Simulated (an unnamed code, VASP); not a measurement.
Li3AuO in VASP and in the unnamed code

```
CELL_PARAMETERS angstrom
3.83969 0.00000 0.00000
0.00000 3.83969 0.00000
0.00000 0.00000 3.83969
ATOMIC_POSITIONS crystal
Li 0.50000 0.00000 0.00000
Li 0.00000 0.50000 0.00000
Li 0.00000 0.00000 0.50000
Au 0.50000 0.50000 0.50000
O 0.00000 0.00000 0.00000
```

Alike in both runs: functional PBEsol; k mesh 6 × 6 × 6; non-collinear spin, spin-orbit coupling.

The unnamed code relaxed the structure, and its values are those at the end. VASP's run is a single point on that final structure, the one shown.

|  | VASP | unnamed code |
| --- | --- | --- |
| version | VASP 6.6.1 | unnamed code |
| potentials or method | VASP PAW PBE potentials, release 64 (Li_sv, Au, O) | PAW plane waves |
| plane-wave cutoff (eV) | 750 | 420 |
| occupations | fermi-dirac, width 0.1 eV | fermi-dirac |
| valence electrons in the cell | 26 | 34 |

|  | VASP | unnamed code | unnamed code less VASP |
| --- | --- | --- | --- |
| pressure (GPa) | 3.0 | 3.0 | 0.00 |

VASP's potentials were made for PBE, not for PBEsol. VASP's potentials hold 26 valence electrons a cell and the unnamed code's 34, so a difference there can come from the potentials and not from the codes. The unnamed code's warnings: stress scf threshold loose.

How long it took:

|  | VASP | unnamed code |
| --- | --- | --- |
| wall time | not given | 23 s |
| run on | 1 core | 2 threads |
| processor | Intel Xeon 8259CL | Arm Neoverse V1 |
| launch command | `mpirun -np 1 vasp_ncl > vasp.out` | `dft run input.yaml --threads 2 --pin off --max-ram 3584MiB --backend cpu --events-out ev --progress --plain --runs-dir out` |

Each time is that of a single run on a host shared with other jobs, which can slow it. The unnamed code's time covers its whole relaxation. The unnamed code was a development build. These times show the scale of the cost.
